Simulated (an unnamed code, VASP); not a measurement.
MnAs in VASP and in the unnamed code

Contents of POSCAR:

```
MnAs
1.0
    3.6723200000      0.0349800000     -0.0001400000
   -1.8058700000      3.2035000000     -0.0108600000
   -0.0002100000     -0.0193600000      5.7583500000
Mn As
2 2
Direct
    0.9764200000      0.9787700000      0.9745100000
    0.0136165878      0.9619318301      0.4785299960
    0.2995700000      0.6308200000      0.2759100000
    0.6538200000      0.2972400000      0.7275000000
```

File INCAR.step1:

```
PREC = Accurate
ENCUT = 520
ISMEAR = -1
SIGMA = 0.05
LREAL = F
LASPH = T
NELM = 150
ISPIN = 2
MAGMOM = 4 4 0 0
LMAXMIX = 4
NBANDS = 30
GGA = PE
ALGO = Normal
EDIFF = 1E-4
LWAVE = T
LCHARG = F
```

Contents of INCAR.step2:

```
PREC = Accurate
ENCUT = 520
EDIFF = 1E-6
ISMEAR = -1
SIGMA = 0.05
LREAL = F
LASPH = T
NELM = 150
ALGO = Normal
ISIF = 2
LWAVE = F
LCHARG = T
ISPIN = 2
MAGMOM = 4 4 0 0
LORBIT = 11
LMAXMIX = 4
METAGGA = R2SCAN
LMIXTAU = T
LELF = T
LVHAR = T
NBANDS = 30
ISTART = 1
```

File KPOINTS:

```
regular mesh
0
Gamma
  5 5 3
```

Input for the unnamed code:

```yaml
crystal:
  lattice:
    - [3.67232, 0.03498, -0.00014]
    - [-1.80587, 3.2035, -0.01086]
    - [-0.00021, -0.01936, 5.75835]
  atoms:
    - { symbol: Mn, position: [0.97642, 0.97877, 0.97451], spin: 4.0 }
    - { symbol: Mn, position: [0.013616587769393788, 0.9619318300864106, 0.4785299959705517], spin: 4.0 }
    - { symbol: As, position: [0.29957, 0.63082, 0.27591] }
    - { symbol: As, position: [0.65382, 0.29724, 0.7275] }
basis:
  ecutwfc: 650.0
  xc_grid: 2
kpoints:
  mp_grid:
    grid: [5, 5, 3]
hamiltonian:
  xc: r2scan
magnetization:
  spin_polarized: true
scf:
  convergence:
    dr2_threshold: 1.0e-09
  occupations:
    method: fermi_dirac
    width: 0.05
output:
  forces: true
  stress: true
```

Alike in both runs: task single point; functional r2SCAN; k mesh 5 × 5 × 3; occupations fermi-dirac, width 0.05 eV; collinear spin.

|  | VASP | unnamed code |
| --- | --- | --- |
| version | VASP 6.6.1 | unnamed code |
| potentials or method | VASP PAW PBE potentials, release 64 (Mn_pv, As), cutoff 520 eV | plane waves, PAW |
| valence electrons in the cell | 36 | 60 |

|  | VASP | unnamed code | unnamed code less VASP |
| --- | --- | --- | --- |
| pressure (GPa) | 4.1 | 4.0 | -0.11 |
| traceless stress, the component that is largest in VASP (GPa) | -3.64 | -3.63 | +0.008 |
| rms of the force components (eV/Å) | 0.953 | 0.948 | -0.0045 |
| net moment per atom (μB) | 1.80 | 1.80 | 0.000 |
| size of the moment on the site where the two differ most (μB) | 3.47 | 3.27 | -0.204 |

VASP's potentials were made for PBE, not for r2SCAN. Site moments also hang on the region over which each program counts them. Atom by atom the forces differ by 0.006 eV/Å (rms over components). With one functional, cell and mesh, what is left measures potentials, basis and numerics. VASP's potentials hold 36 valence electrons a cell and the unnamed code's 60, so a difference there can come from the potentials and not from the codes. The unnamed code's warnings: stability check not made, stress scf threshold loose.

The k mesh is coarse, so the values compare programs but aren't converged.
